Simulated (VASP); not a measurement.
# ReTc (P-6m2) in VASP: single point with LDA

Aim: the single point of ReTc with LDA.

Everything below comes from runs of VASP 6.6.1. Logs are shortened: lines on timing, memory, paths and dates and some standing lists are left out, and cuts for length are marked.

### 1 The cell of the first run

The structure is hexagonal, space group P-6m2 (No. 187). Conventional cell: a = 2.724 Å, b = 2.724 Å, c = 4.380 Å, α = 90.00°, β = 90.00°, γ = 120.00°. Tc (site symmetry -6m2) has 6 Re at 2.70 Å and 6 Tc at 2.72 Å within 3.6 Å. Re (site symmetry -6m2) has 6 Tc at 2.70 Å and 6 Re at 2.72 Å within 3.6 Å.

### 2 Single point, LDA

INCAR reads:

```
PREC = Accurate
ENCUT = 600
EDIFF = 1E-6
ISMEAR = -1
SIGMA = 0.1
LREAL = False
LASPH = True
NELM = 120
ALGO = Normal
ISIF = 2
LWAVE = False
LCHARG = True
LELF = True
LVHAR = True
NBANDS = 17
GGA_COMPAT = False
```

KPOINTS reads:

```
Automatic mesh
0
Gamma
  12 12 7
```

POSCAR reads:

```
ReTc
1.0
    2.7242604853      0.0000000029      0.0000000000
   -1.3621302451      2.3592787853      0.0000000000
    0.0000000000      0.0000000000      4.3795695725
Tc Re
1 1
Direct
    0.0000000000      0.0000000000      0.0000000000
    0.3333333333      0.6666666667      0.5000000000
```

Potentials or basis: VASP PAW LDA potentials, release 64 (Tc_pv, Re).

Launch:

```sh
cat potpaw_LDA.64/Tc_pv/POTCAR potpaw_LDA.64/Re/POTCAR > POTCAR
mpirun -np 1 vasp_std > vasp.out
```

OUTCAR:

```text
PREC = Accurate
   ENCUT = 600
   EDIFF = 1E-6
   ISMEAR = -1
   LREAL = False
   LASPH = True
   NELM = 120
   ISIF = 2

 ion  position               nearest neighbor table
   1  0.000  0.000  0.000-   2 2.70   2 2.70   2 2.70   2 2.70   2 2.70   2 2.70
   2  0.333  0.667  0.500-   1 2.70   1 2.70   1 2.70   1 2.70   1 2.70   1 2.70

  LATTYP: Found a hexagonal cell.
 ALAT       =     2.7242604853
 C/A-ratio  =     1.6076177723

  Lattice vectors:

 A1 = (   2.7242604853,   0.0000000029,   0.0000000000)
 A2 = (  -1.3621302451,   2.3592787853,   0.0000000000)
 A3 = (   0.0000000000,   0.0000000000,   4.3795695725)

Analysis of symmetry for initial positions (statically):
=====================================================================
 Subroutine PRICEL returns:
 Original cell was already a primitive cell.

 Routine SETGRP: Setting up the symmetry group for a
 hexagonal supercell.

 Subroutine GETGRP returns: Found 12 space group operations
 (whereof 12 operations were pure point group operations)
 out of a pool of 24 trial point group operations.

The static configuration has the point symmetry D_3h.

Analysis of symmetry for dynamics (positions and initial velocities):
=====================================================================
 Subroutine PRICEL returns:
 Original cell was already a primitive cell.

 Routine SETGRP: Setting up the symmetry group for a
 hexagonal supercell.

 Subroutine GETGRP returns: Found 12 space group operations
 (whereof 12 operations were pure point group operations)
 out of a pool of 24 trial point group operations.

The dynamic configuration has the point symmetry D_3h.

 Subroutine INISYM returns: Found 12 space group operations
 (whereof 12 operations are pure point group operations),
 and found     1 'primitive' translations

----------------------------------------------------------------------------------------

                                     Primitive cell

  volume of cell :      28.1488

  direct lattice vectors                    reciprocal lattice vectors
     2.724260485  0.000000003  0.000000000     0.367072093  0.211929172  0.000000000
    -1.362130245  2.359278785  0.000000000    -0.000000000  0.423858344  0.000000000
     0.000000000  0.000000000  4.379569573     0.000000000  0.000000000  0.228332941

  length of vectors
     2.724260485  2.724260485  4.379569573     0.423858344  0.423858344  0.228332941

  position of ions in fractional coordinates (direct lattice)
     0.000000000  0.000000000  0.000000000
     0.333333333  0.666666667  0.500000000

  ion indices of the primitive-cell ions
   primitive index   ion index
                 1           1
                 2           2

----------------------------------------------------------------------------------------

 KPOINTS: Automatic mesh

Automatic generation of k-mesh.
 Grid dimensions read from file:
 generate k-points for:   12   12    7

 Generating k-lattice:

  Cartesian coordinates                     Fractional coordinates (reciprocal lattice)
     0.030589341  0.017660764  0.000000000     0.083333333  0.000000000  0.000000000
    -0.000000000  0.035321529  0.000000000     0.000000000  0.083333333  0.000000000
     0.000000000  0.000000000  0.032618992     0.000000000  0.000000000  0.142857143

  Length of vectors
     0.035321529  0.035321529  0.032618992

  Shift w.r.t. Gamma in fractional coordinates (k-lattice)
     0.000000000  0.000000000  0.000000000

 Subroutine IBZKPT returns following result:
 ===========================================

 Found     76 irreducible k-points:

 Following reciprocal coordinates:
            Coordinates               Weight
  0.000000  0.000000  0.000000      1.000000
  0.083333  0.000000  0.000000      6.000000
  0.166667  0.000000  0.000000      6.000000
  0.250000  0.000000  0.000000      6.000000
  0.333333 -0.000000  0.000000      6.000000
  0.416667  0.000000  0.000000      6.000000
[... 16 lines left out ...]
  0.250000  0.000000  0.142857     12.000000
  0.333333 -0.000000  0.142857     12.000000
 [... further k-points ...]
   k-points           NKPTS =     76   k-points in BZ     NKDIM =     76   number of bands    NBANDS=     17
   number of dos      NEDOS =    301   number of ions     NIONS =      2
   total plane-waves  NPLWV =  20736
   dimension x,y,z NGX =    24 NGY =   24 NGZ =   36
   dimension x,y,z NGXF=    48 NGYF=   48 NGZF=   72
   ions per type =               1   1
   NGX,Y,Z   is equivalent  to a cutoff of  14.65, 14.65, 13.67 a.u.
   NGXF,Y,Z  is equivalent  to a cutoff of  29.29, 29.29, 27.33 a.u.
 SYSTEM =  unknown system
   PREC   = accura    normal or accurate (medium, high low for compatibility)
   ISTART =      0    job   : 0-new  1-cont  2-samecut
   ICHARG =      2    charge: 1-file 2-atom 10-const
   ISPIN  =      1    spin polarized calculation?
   LNONCOLLINEAR =      F non collinear calculations
   LSORBIT =      F    spin-orbit coupling
   LASPH  =      T    aspherical Exc in radial PAW
   ENCUT  =  600.0 eV  44.10 Ry    6.64 a.u.   5.44  5.44  8.75*2*pi/ulx,y,z
   NELM   =    120;   NELMIN=  2; NELMDL= -5     # of ELM steps
   EDIFF  = 0.1E-05   stopping-criterion for ELM
   LREAL  =      F    real-space projection
   EDIFFG = 0.1E-04   stopping-criterion for IOM
   NSW    =      0    number of steps for IOM
   IBRION =     -1    ionic relax: 0-MD 1-quasi-New 2-CG
   NFREE  =      0    steps in history (QN), initial steepest desc. (CG)
   ISIF   =      2    stress and relaxation
   ISYM   =      2    0-nonsym 1-usesym 2-fastsym
   POTIM  = 0.5000    time-step for ionic-motion
   TEBEG  =    0.0;   TEEND  =   0.0 temperature during run
   PSTRESS=    0.0 pullay stress
   NELECT =      20.0000    total number of electrons
   NUPDOWN=      -1.0000    fix difference up-down
   EMIN   =  10.00;   EMAX   =-10.00  energy-range for DOS
   EFERMI =   0.00;   METHOD = LEGACY
   ISMEAR =    -1;   SIGMA  =   0.10  broadening in eV -4-tet -1-fermi 0-gaus
   EFERMI_NEDOS =   21; number of points for ismear=-14 and -15
   IALGO  =     38    algorithm
   IMIX   =      4    mixing-type and parameters
     AMIX     =   0.40;   BMIX     =  1.00
     AMIX_MAG =   1.60;   BMIX_MAG =  1.00
  volume/ion in A,a.u.               =      14.07        94.98
  Fermi-wavevector in a.u.,A,eV,Ry     =   1.460826  2.760560 29.034991  2.134012
  Thomas-Fermi vector in A             =   2.577229
   LORBIT       =      0    0 simple, 1 ext, 2 COOP (PROOUT), +10 PAW based schemes
   GGA     = CA    functional components
   LHFCALC =     F    Hartree Fock is set to
   AEXX    =    0.0000 exact exchange contribution
   IVDW    =     0    specifies the selected vdW correction
   LEPSILON=     F    determine dielectric tensor
   LRPA    =     F    only Hartree local field effects (RPA)
 non-spin polarized calculation
  energy-cutoff  :      600.00
  volume of cell :       28.15
 maximum number of plane-waves:       965
 NGX is ok and might be reduce to    24

 number of electron      20.0000001 magnetization

 Free energy of the ion-electron system (eV)
  ---------------------------------------------------
  ext. energy  EPLUGINS =         0.00000000
  ---------------------------------------------------
  free energy    TOTEN  =       -25.53136552 eV

  energy without entropy =      -25.46894354  energy(sigma->0) =      -25.50015453

 E-fermi :  10.6075     XC(G=0): -14.1054

 val. band max:       10.6054616322   @ k =   0.1667   0.0833   0.1429
 cond. band min:      10.6117693642   @ k =   0.4167   0.0000   0.1429
 fundamental gap:      0.0063077320
 Fermi energy:        10.6074947037

 k-point     1 :       0.0000    0.0000    0.0000
  band No.  band energies     occupation
      1     -27.9781      2.00000
      2     -27.4013      2.00000
      3     -27.4013      2.00000
      4       1.6236      2.00000
      5       4.5701      2.00000
      6       8.9367      2.00000
[... 9 lines left out ...]
     16      21.6065      0.00000
     17      24.9283      0.00000

 k-point     2 :       0.0833    0.0000    0.0000
  band No.  band energies     occupation
      1     -27.9698      2.00000
      2     -27.4722      2.00000
      3     -27.4173      2.00000
      4       1.9163      2.00000
      5       4.8058      2.00000
      6       8.3946      2.00000
[... 9 lines left out ...]
     16      21.5843      0.00000
     17      25.5296      0.00000

 k-point     3 :       0.1667    0.0000    0.0000
  band No.  band energies     occupation
      1     -27.9471      2.00000
      2     -27.6634      2.00000
      3     -27.4610      2.00000
      4       2.7220      2.00000
      5       5.3671      2.00000
      6       7.7850      2.00000
[... 9 lines left out ...]
     16      21.4237      0.00000
     17      26.8717      0.00000

 k-point     4 :       0.2500    0.0000    0.0000
  band No.  band energies     occupation
      1     -27.9183      2.00000
      2     -27.9159      2.00000
      3     -27.5201      2.00000
      4       3.7829      2.00000
      5       5.6631      2.00000
      6       7.3507      2.00000
[... 9 lines left out ...]
     16      21.0894      0.00000
     17      26.0358      0.00000

 k-point     5 :       0.3333   -0.0000    0.0000
  band No.  band energies     occupation
      1     -28.1664      2.00000
      2     -27.8845      2.00000
      3     -27.5787      2.00000
      4       4.5474      2.00000
      5       5.4552      2.00000
      6       6.2938      2.00000
[... 9 lines left out ...]
     16      21.3067      0.00000
     17      23.3403      0.00000

 k-point     6 :       0.4167    0.0000    0.0000
  band No.  band energies     occupation
      1     -28.3441      2.00000
      2     -27.8613      2.00000
      3     -27.6212      2.00000
      4       4.5974      2.00000
      5       5.3910      2.00000
      6       5.6342      2.00000
[... 9 lines left out ...]
     16      21.4250      0.00000
     17      22.7797      0.00000

 k-point     7 :       0.5000    0.0000    0.0000
  band No.  band energies     occupation
      1     -28.4084      2.00000
      2     -27.8528      2.00000
      3     -27.6367      2.00000
      4       4.5182      2.00000
      5       5.3857      2.00000
      6       5.4103      2.00000
[... 9 lines left out ...]
     16      21.6940      0.00000
     17      23.3678      0.00000

 k-point     8 :       0.0833    0.0833    0.0000
  band No.  band energies     occupation
      1     -27.9543      2.00000
      2     -27.5995      2.00000
      3     -27.4509      2.00000
      4       2.4701      2.00000
      5       5.2233      2.00000
      6       7.8880      2.00000
[... 9 lines left out ...]
     16      21.4894      0.00000
     17      26.5397      0.00000
[... 203 lines left out ...]
      1     -28.1158      2.00000
      2     -28.1005      2.00000
      3     -27.8366      2.00000
      4       5.3742      2.00000
      5       6.7582      2.00000
      6       6.8471      2.00000
[... 9 lines left out ...]
     16      19.1066      0.00000
     17      25.9119      0.00000

 k-point    20 :       0.0000    0.0000    0.1429
  band No.  band energies     occupation
      1     -27.9861      2.00000
      2     -27.4014      2.00000
      3     -27.4014      2.00000
      4       1.8421      2.00000
      5       4.6464      2.00000
      6       8.8217      2.00000
[... 9 lines left out ...]
     16      22.5436      0.00000
     17      24.4571      0.00000

 k-point    21 :       0.0833    0.0000    0.1429
  band No.  band energies     occupation
      1     -27.9772      2.00000
      2     -27.4722      2.00000
      3     -27.4175      2.00000
      4       2.1298      2.00000
      5       4.8873      2.00000
      6       8.3947      2.00000
[... 9 lines left out ...]
     16      22.5395      0.00000
     17      25.0480      0.00000

 k-point    22 :       0.1667    0.0000    0.1429
  band No.  band energies     occupation
      1     -27.9528      2.00000
      2     -27.6628      2.00000
      3     -27.4613      2.00000
      4       2.9115      2.00000
      5       5.4648      2.00000
      6       7.8339      2.00000
[... 9 lines left out ...]
     16      22.4527      0.00000
     17      26.4720      0.00000

 k-point    23 :       0.2500    0.0000    0.1429
  band No.  band energies     occupation
      1     -27.9239      2.00000
      2     -27.9123      2.00000
      3     -27.5205      2.00000
      4       3.8930      2.00000
      5       5.7736      2.00000
      6       7.2018      2.00000
[... 9 lines left out ...]
     16      22.3135      0.00000
     17      26.2101      0.00000

 k-point    24 :       0.3333   -0.0000    0.1429
  band No.  band energies     occupation
      1     -28.1649      2.00000
      2     -27.8852      2.00000
      3     -27.5791      2.00000
      4       4.4863      2.00000
      5       5.4861      2.00000
      6       6.5591      2.00000
[... 9 lines left out ...]
     16      22.1572      0.00000
     17      24.2566      0.00000

 [... further k-points ...]

------------------------ aborting loop because EDIFF is reached ----------------------------------------

  FORCE on cell =-STRESS in cart. coord.  units (eV):
  Direction    XX          YY          ZZ          XY          YZ          ZX
  --------------------------------------------------------------------------------------
  -------------------------------------------------------------------------------------
  Total        0.1864800      0.1864800      0.2080569      0.0000000     -0.0000000      0.0000000
  in kB       10.6141108     10.6141108     11.8422276      0.0000000     -0.0000000      0.0000000
  external PRESSURE =      11.0234830 kB  Pullay stress =       0.0000000 kB

 VOLUME and BASIS-vectors are now :
 -----------------------------------------------------------------------------
  energy-cutoff  :      600.00
  volume of cell :       28.15
      direct lattice vectors                 reciprocal lattice vectors
     2.724260485  0.000000003  0.000000000     0.367072093  0.211929172  0.000000000
    -1.362130245  2.359278785  0.000000000    -0.000000000  0.423858344  0.000000000
     0.000000000  0.000000000  4.379569573     0.000000000  0.000000000  0.228332941

 POSITION                                       TOTAL-FORCE (eV/Angst)
 -----------------------------------------------------------------------------------
      0.00000      0.00000      0.00000         0.000000      0.000000      0.000000
     -0.00000      1.57285      2.18978        -0.000000     -0.000000      0.000000
 -----------------------------------------------------------------------------------
    total drift:                               -0.000000      0.000000      0.000000

  FREE ENERGIE OF THE ION-ELECTRON SYSTEM (eV)
  ---------------------------------------------------
  free  energy   TOTEN  =       -25.5313655188 eV

  energy  without entropy=      -25.4689435400  energy(sigma->0) =      -25.50015453
```

Wall time 38 s (1 thread of Intel Xeon (Emerald Rapids), shared host); peak memory 0.18 GiB.

Results:

```yaml
Free_energy: -25.5314 eV
Pressure: 1.1 GPa
Band_gap_on_the_k_mesh: zero (bands 10 and 11 overlap by 3.56 eV)
```

Caveat: spin-orbit coupling is left out, which moves the levels of the heavy elements.
